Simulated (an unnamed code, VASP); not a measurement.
AlN in VASP and in the unnamed code

```
Al N
1.0
     2.76391    0.00060    0.04788
     0.00052    2.76395   -0.04683
     0.19447   -0.18507    9.58508
Al N
2 2
Direct
  0.26371 0.73666 0.39462
  0.73630 0.26335 0.60539
  0.76491 0.23546 0.38537
  0.23509 0.76454 0.61463
```

Change from the starting cell: cell x2, atoms moved at random (sigma 0.15 Å) and cell strained at random (1.5 %), then relaxed without symmetry.

Alike in both runs: functional PBE; k mesh 6 × 6 × 2; occupations gaussian, width 0.1 eV; no spin polarisation.

The unnamed code relaxed the structure, and its values are those at the end. VASP's run is a single point on that final structure, the one shown.

|  | VASP | unnamed code |
| --- | --- | --- |
| version | VASP 6.6.1 | unnamed code |
| potentials or method | VASP PAW PBE potentials, release 64 (Al, N) | scalar-relativistic, plane waves, PAW |
| plane-wave cutoff (eV) | 520 | 420 |
| valence electrons in the cell | 16 | 16 |

The unnamed code gave:

```
gap on the k mesh at the Fermi level (eV) : 2.92
least direct gap on the mesh (eV)         : 2.98
rms of the force components (eV/Å)        : 0.009
```

Q: Estimate VASP's values.

A: gap on the k mesh at the Fermi level (eV): 2.92; least direct gap on the mesh (eV): 2.99; rms of the force components (eV/Å): 0.007.

Cost of the runs:

|  | VASP | unnamed code |
| --- | --- | --- |
| wall time | not given | 92 s |
| run on | 1 core | 1 thread |
| processor | Intel Xeon Platinum 8259CL (Skylake/Cascade Lake) | Arm Neoverse V2 |
| launch command | `mpirun -np 1 vasp_std > vasp.out` | `dft run input.yaml --threads 1 --pin off --max-ram 2048MiB --backend cpu --events-out ev --progress --plain --runs-dir out` |

Each time is that of a single run on a shared host, so it is rough. The unnamed code's time covers its whole relaxation, of 24 steps. The unnamed code was a development build.
